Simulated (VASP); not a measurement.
Runs of VASP 6.6.1 on Cr. The structure is that of space group Fm-3m (No. 225), or close to it. The cells are those of the table. This isn't the form of Cr at room conditions, which is bcc.

```csv
cell,gap on the mesh (eV),pressure (GPa)
"a = 2.473 Å, angles 60.0°, 1 atom",none,12.4
"a = 2.507 Å, angles 60.0°, 1 atom",none,(a)
"a = 2.572 Å, angles 60.0°, 1 atom",none,-18.0
"a = 2.438 Å, angles 60.0°, 1 atom",none,27.4
```

Alike in all rows: task single point; level LDA; potentials or basis VASP PAW LDA potentials, release 64 (Cr_pv); no spin polarisation; k mesh 25 × 25 × 25; cutoff (eV) 520; smearing fermi-dirac 0.1 eV.

**Question.** Estimate the missing entries.

**Answer.** (a) 0.1.

Caveats: the run has no spin polarisation; the cell stands under pressure (at least some runs); the cell stands under tension (at least some runs); an empty level that is flat over the whole mesh can mark a ghost state of the potentials, or a narrow d or f band (at least some runs).

A gap of «none» marks levels without a gap at the run's occupations.

Cost: 4 timed runs behind this (LDA single point) needed 64 to 83 s of wall time each, on one MPI rank of Intel Xeon 8259CL. Launch command: `mpirun -np 1 vasp_std > vasp.out`. The machines were shared with other jobs, which can slow a run.
